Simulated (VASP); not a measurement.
# WS2 in VASP: single point with PBEsol+D3(BJ)

Aim: the single point of WS2 with PBEsol+D3(BJ).

Program: VASP 6.6.1. These are calculated values, not measurements. Logs are shortened: lines on timing, memory, paths and dates and some standing lists are left out, and cuts for length are marked.

## Step 1: The cell of the first run

The cell holds a slab with vacuum, 3 atoms: a = 3.184 Å, b = 3.184 Å, c = 16.951 Å, α = 90.00°, β = 90.00°, γ = 120.00°.

## Step 2: Single point, PBEsol+D3(BJ) (atom 2 (S) moved by (+0.000, +0.100) A along x and y)

The input, INCAR:

```
  ALGO = Normal
  EDIFF = 1E-6
  ENCUT = 520
  GGA = PS
  ISIF = 2
  ISMEAR = 0
  IVDW = 12
  LASPH = T
  LCHARG = F
  LREAL = F
  LWAVE = F
  NBANDS = 20
  NELM = 80
  PREC = Accurate
  SIGMA = 0.05
```

The input, KPOINTS:

```
k-points
0
Gamma
  12 12 2
```

The input, POSCAR:

```
WS2
1.0
    3.1835163552      0.0000000000      0.0000000000
   -1.5917581776      2.7570060369      0.0000000000
    0.0000000000      0.0000000000     16.9505778900
W S
1 2
Direct
    0.3333333333      0.6666666667      0.0000000000
    0.6848022817      0.3696045633      0.9079994900
    0.6666666667      0.3333333333      0.0920005100
```

Potentials or basis: VASP PAW PBE potentials, release 64 (W_sv, S).

The run is started by

```
> cat potpaw_PBE.64/W_sv/POTCAR potpaw_PBE.64/S/POTCAR > POTCAR
> mpirun -np 1 vasp_std > vasp.out
```

OUTCAR:

```text
EDIFF = 1E-6
   ENCUT = 520
   GGA = PS
   ISIF = 2
   ISMEAR = 0
   IVDW = 12
   LASPH = T
   LREAL = F
   NELM = 80
   PREC = Accurate
 IVDW          = 12

 ion  position               nearest neighbor table
   1  0.333  0.667  0.000-   2 2.37   2 2.37   3 2.41   3 2.41   3 2.41   2 2.49
   2  0.685  0.370  0.908-   1 2.37   1 2.37   1 2.49
   3  0.667  0.333  0.092-   1 2.41   1 2.41   1 2.41

  LATTYP: Found a hexagonal cell.
 ALAT       =     3.1835163552
 C/A-ratio  =     5.3244827413

  Lattice vectors:

 A1 = (   3.1835163552,   0.0000000000,   0.0000000000)
 A2 = (  -1.5917581776,   2.7570060369,   0.0000000000)
 A3 = (   0.0000000000,   0.0000000000,  16.9505778900)

Analysis of symmetry for initial positions (statically):
=====================================================================
 Subroutine PRICEL returns:
 Original cell was already a primitive cell.

 Routine SETGRP: Setting up the symmetry group for a
 hexagonal supercell.

 Subroutine GETGRP returns: Found  2 space group operations
 (whereof  2 operations were pure point group operations)
 out of a pool of 24 trial point group operations.

The static configuration has the point symmetry C_1h.

Analysis of symmetry for dynamics (positions and initial velocities):
=====================================================================
 Subroutine PRICEL returns:
 Original cell was already a primitive cell.

 Routine SETGRP: Setting up the symmetry group for a
 hexagonal supercell.

 Subroutine GETGRP returns: Found  2 space group operations
 (whereof  2 operations were pure point group operations)
 out of a pool of 24 trial point group operations.

The dynamic configuration has the point symmetry C_1h.

 Subroutine INISYM returns: Found  2 space group operations
 (whereof  2 operations are pure point group operations),
 and found     1 'primitive' translations

----------------------------------------------------------------------------------------

                                     Primitive cell

  volume of cell :     148.7748

  direct lattice vectors                    reciprocal lattice vectors
     3.183516355  0.000000000  0.000000000     0.314118066  0.181356150  0.000000000
    -1.591758178  2.757006037  0.000000000     0.000000000  0.362712300  0.000000000
     0.000000000  0.000000000 16.950577890     0.000000000  0.000000000  0.058995039

  length of vectors
     3.183516355  3.183516355 16.950577890     0.362712300  0.362712300  0.058995039

  position of ions in fractional coordinates (direct lattice)
     0.333333333  0.666666667  0.000000000
     0.684802282  0.369604563  0.907999490
     0.666666667  0.333333333  0.092000510

  ion indices of the primitive-cell ions
   primitive index   ion index
                 1           1
                 2           2
                 3           3

----------------------------------------------------------------------------------------

 KPOINTS: k-points

Automatic generation of k-mesh.
 Grid dimensions read from file:
 generate k-points for:   12   12    2

 Generating k-lattice:

  Cartesian coordinates                     Fractional coordinates (reciprocal lattice)
     0.026176505  0.015113012  0.000000000     0.083333333 -0.000000000  0.000000000
     0.000000000  0.030226025  0.000000000     0.000000000  0.083333333  0.000000000
     0.000000000  0.000000000  0.029497519     0.000000000  0.000000000  0.500000000

  Length of vectors
     0.030226025  0.030226025  0.029497519

  Shift w.r.t. Gamma in fractional coordinates (k-lattice)
     0.000000000  0.000000000  0.000000000

 Subroutine IBZKPT returns following result:
 ===========================================

 Found     86 irreducible k-points:

 Following reciprocal coordinates:
            Coordinates               Weight
  0.000000  0.000000  0.000000      1.000000
  0.083333  0.000000  0.000000      4.000000
  0.000000  0.083333  0.000000      2.000000
  0.166667  0.000000  0.000000      4.000000
  0.000000  0.166667  0.000000      2.000000
  0.250000  0.000000  0.000000      4.000000
[... 16 lines left out ...]
 -0.083333  0.416667  0.000000      4.000000
 -0.416667  0.333333  0.000000      4.000000
 [... further k-points ...]
   k-points           NKPTS =     86   k-points in BZ     NKDIM =     86   number of bands    NBANDS=     20
   number of dos      NEDOS =    301   number of ions     NIONS =      3
   total plane-waves  NPLWV =  72576
   dimension x,y,z NGX =    24 NGY =   24 NGZ =  126
   dimension x,y,z NGXF=    48 NGYF=   48 NGZF=  252
   ions per type =               1   2
   NGX,Y,Z   is equivalent  to a cutoff of  12.53, 12.53, 12.36 a.u.
   NGXF,Y,Z  is equivalent  to a cutoff of  25.07, 25.07, 24.72 a.u.
 SYSTEM =  unknown system
   PREC   = accura    normal or accurate (medium, high low for compatibility)
   ISTART =      0    job   : 0-new  1-cont  2-samecut
   ICHARG =      2    charge: 1-file 2-atom 10-const
   ISPIN  =      1    spin polarized calculation?
   LNONCOLLINEAR =      F non collinear calculations
   LSORBIT =      F    spin-orbit coupling
   LASPH  =      T    aspherical Exc in radial PAW
   ENCUT  =  520.0 eV  38.22 Ry    6.18 a.u.   5.92  5.92 31.52*2*pi/ulx,y,z
   NELM   =     80;   NELMIN=  2; NELMDL= -5     # of ELM steps
   EDIFF  = 0.1E-05   stopping-criterion for ELM
   LREAL  =      F    real-space projection
   EDIFFG = 0.1E-04   stopping-criterion for IOM
   NSW    =      0    number of steps for IOM
   IBRION =     -1    ionic relax: 0-MD 1-quasi-New 2-CG
   NFREE  =      0    steps in history (QN), initial steepest desc. (CG)
   ISIF   =      2    stress and relaxation
   ISYM   =      2    0-nonsym 1-usesym 2-fastsym
   POTIM  = 0.5000    time-step for ionic-motion
   TEBEG  =    0.0;   TEEND  =   0.0 temperature during run
   PSTRESS=    0.0 pullay stress
   NELECT =      26.0000    total number of electrons
   NUPDOWN=      -1.0000    fix difference up-down
   EMIN   =  10.00;   EMAX   =-10.00  energy-range for DOS
   EFERMI =   0.00;   METHOD = LEGACY
   ISMEAR =     0;   SIGMA  =   0.05  broadening in eV -4-tet -1-fermi 0-gaus
   EFERMI_NEDOS =   21; number of points for ismear=-14 and -15
   IALGO  =     38    algorithm
   IMIX   =      4    mixing-type and parameters
     AMIX     =   0.40;   BMIX     =  1.00
     AMIX_MAG =   1.60;   BMIX_MAG =  1.00
  volume/ion in A,a.u.               =      49.59       334.66
  Fermi-wavevector in a.u.,A,eV,Ry     =   0.915285  1.729637 11.398226  0.837746
  Thomas-Fermi vector in A             =   2.040009
   LORBIT       =      0    0 simple, 1 ext, 2 COOP (PROOUT), +10 PAW based schemes
   GGA     = PS    functional components
   LHFCALC =     F    Hartree Fock is set to
   AEXX    =    0.0000 exact exchange contribution
   IVDW    =    12    specifies the selected vdW correction
   LEPSILON=     F    determine dielectric tensor
   LRPA    =     F    only Hartree local field effects (RPA)
 non-spin polarized calculation
 Gauss-broadening in eV      SIGMA  =   0.05
  energy-cutoff  :      520.00
  volume of cell :      148.77
 maximum number of plane-waves:      4032
   NGX = 11   NGY = 11   NGZ = 63

 number of electron      25.9999999 magnetization

 Free energy of the ion-electron system (eV)
  ---------------------------------------------------
  ext. energy  EPLUGINS =         0.00000000
  ---------------------------------------------------
  free energy    TOTEN  =       -25.18634313 eV

  energy without entropy =      -25.18634313  energy(sigma->0) =      -25.18634313

 E-fermi :  -0.8544     XC(G=0):  -4.5514

 val. band max:       -1.2698174255   @ k =   0.3333   0.3333   0.5000
 cond. band min:       0.5092202938   @ k =   0.3333   0.3333   0.0000
 fundamental gap:      1.7790377193
 Fermi energy:        -0.8543946829

 k-point     1 :       0.0000    0.0000    0.0000
  band No.  band energies     occupation
      1     -75.2311      2.00000
      2     -39.4800      2.00000
      3     -39.3306      2.00000
      4     -39.3205      2.00000
      5     -16.0328      2.00000
      6     -14.3488      2.00000
[... 12 lines left out ...]
     19       4.3218      0.00000
     20       4.3325      0.00000

 k-point     2 :       0.0833    0.0000    0.0000
  band No.  band energies     occupation
      1     -75.2300      2.00000
      2     -39.4758      2.00000
      3     -39.3520      2.00000
      4     -39.3275      2.00000
      5     -15.9162      2.00000
      6     -14.3087      2.00000
[... 12 lines left out ...]
     19       4.4645      0.00000
     20       4.6780      0.00000

 k-point     3 :       0.0000    0.0833    0.0000
  band No.  band energies     occupation
      1     -75.2300      2.00000
      2     -39.4759      2.00000
      3     -39.3433      2.00000
      4     -39.3359      2.00000
      5     -15.9193      2.00000
      6     -14.3045      2.00000
[... 12 lines left out ...]
     19       4.4615      0.00000
     20       4.6821      0.00000

 k-point     4 :       0.1667    0.0000    0.0000
  band No.  band energies     occupation
      1     -75.2269      2.00000
      2     -39.4644      2.00000
      3     -39.4142      2.00000
      4     -39.3426      2.00000
      5     -15.5840      2.00000
      6     -14.1953      2.00000
[... 12 lines left out ...]
     19       4.8600      0.00000
     20       5.5593      0.00000

 k-point     5 :       0.0000    0.1667    0.0000
  band No.  band energies     occupation
      1     -75.2269      2.00000
      2     -39.4649      2.00000
      3     -39.4050      2.00000
      4     -39.3503      2.00000
      5     -15.5966      2.00000
      6     -14.1786      2.00000
[... 12 lines left out ...]
     19       4.8504      0.00000
     20       5.5693      0.00000

 k-point     6 :       0.2500    0.0000    0.0000
  band No.  band energies     occupation
      1     -75.2227      2.00000
      2     -39.4986      2.00000
      3     -39.4488      2.00000
      4     -39.3626      2.00000
      5     -15.0895      2.00000
      6     -14.0293      2.00000
[... 12 lines left out ...]
     19       5.4587      0.00000
     20       6.0955      0.00000

 k-point     7 :       0.0000    0.2500    0.0000
  band No.  band energies     occupation
      1     -75.2227      2.00000
      2     -39.4885      2.00000
      3     -39.4495      2.00000
      4     -39.3700      2.00000
      5     -15.1182      2.00000
      6     -13.9924      2.00000
[... 12 lines left out ...]
     19       5.4410      0.00000
     20       6.1049      0.00000
[... 277 lines left out ...]
 k-point    20 :      -0.0833    0.3333    0.0000
  band No.  band energies     occupation
      1     -75.2201      2.00000
      2     -39.5336      2.00000
      3     -39.4398      2.00000
      4     -39.3901      2.00000
      5     -14.7820      2.00000
      6     -13.8673      2.00000
[... 12 lines left out ...]
     19       5.8773      0.00000
     20       6.3189      0.00000

 k-point    21 :      -0.3333    0.2500    0.0000
  band No.  band energies     occupation
      1     -75.2200      2.00000
      2     -39.5464      2.00000
      3     -39.4387      2.00000
      4     -39.3811      2.00000
      5     -14.7404      2.00000
      6     -13.9219      2.00000
[... 12 lines left out ...]
     19       5.9001      0.00000
     20       6.2777      0.00000

 k-point    22 :       0.3333    0.0833    0.0000
  band No.  band energies     occupation
      1     -75.2164      2.00000
      2     -39.6109      2.00000
      3     -39.4257      2.00000
      4     -39.4041      2.00000
      5     -14.2243      2.00000
      6     -13.7344      2.00000
[... 12 lines left out ...]
     19       6.3341      0.00000
     20       6.4889      0.00000

 k-point    23 :      -0.0833    0.4167    0.0000
  band No.  band energies     occupation
      1     -75.2165      2.00000
      2     -39.6009      2.00000
      3     -39.4267      2.00000
      4     -39.4104      2.00000
      5     -14.2760      2.00000
      6     -13.6747      2.00000
[... 12 lines left out ...]
     19       6.3159      0.00000
     20       6.4697      0.00000

 k-point    24 :      -0.4167    0.3333    0.0000
  band No.  band energies     occupation
      1     -75.2164      2.00000
      2     -39.6141      2.00000
      3     -39.4253      2.00000
      4     -39.4018      2.00000
      5     -14.2132      2.00000
      6     -13.7514      2.00000
[... 12 lines left out ...]
     19       6.3570      0.00000
     20       6.4209      0.00000

 [... further k-points ...]

------------------------ aborting loop because EDIFF is reached ----------------------------------------

 Edisp (eV)   -0.73200

 E8    (eV) :    -0.4921

  FORCE on cell =-STRESS in cart. coord.  units (eV):
  Direction    XX          YY          ZZ          XY          YZ          ZX
  --------------------------------------------------------------------------------------
  -------------------------------------------------------------------------------------
  Total      -1.60636    -2.28751    -0.33895     0.00000     1.42063     0.00000
  in kB     -17.29910   -24.63457    -3.65021     0.00000    15.29892     0.00000
  external pressure =      -15.19 kB  Pullay stress =        0.00 kB

 VOLUME and BASIS-vectors are now :
 -----------------------------------------------------------------------------
  energy-cutoff  :      520.00
  volume of cell :      148.77
      direct lattice vectors                 reciprocal lattice vectors
     3.183516355  0.000000000  0.000000000     0.314118066  0.181356150  0.000000000
    -1.591758178  2.757006037  0.000000000     0.000000000  0.362712300  0.000000000
     0.000000000  0.000000000 16.950577890     0.000000000  0.000000000  0.058995039

 POSITION                                       TOTAL-FORCE (eV/Angst)
 -----------------------------------------------------------------------------------
     -0.00000      1.83800      0.00000        -0.000000      1.005339      0.109414
      1.59176      1.01900     15.39112         0.000000     -0.958193      0.040292
      1.59176      0.91900      1.55946        -0.000000     -0.047146     -0.149706
 -----------------------------------------------------------------------------------
    total drift:                               -0.000000      0.000073      0.000070

  FREE ENERGIE OF THE ION-ELECTRON SYSTEM (eV)
  ---------------------------------------------------
  free  energy   TOTEN  =       -25.9183436190 eV

  energy  without entropy=      -25.9183436190  energy(sigma->0) =      -25.91834362
```

Wall time 4 min (1 thread of Intel Xeon Platinum 8259CL at 2.50GHz (Skylake/Cascade Lake), shared host); peak memory 0.41 GiB.

Results:

```
Free energy                : -25.9183 eV
Largest force              : 1.011 eV/Å
Band gap on the k mesh     : 1.78 eV
Dispersion energy per atom : -0.244 eV
```

Forces in eV/Å, atoms in the order of the input:
```
W    0.000  1.005  0.109
S    0.000 -0.958  0.040
S    0.000 -0.047 -0.150
```

Caveat: the cell differs from its parent crystal (atom 2 (S) moved by (+0.000, +0.100) A along x and y); there is no dipole correction, which matters where the two faces differ; the PAW data sets were made with another functional, which shifts forces and pressure a little; spin-orbit coupling is left out, which moves the levels of the heavy elements.
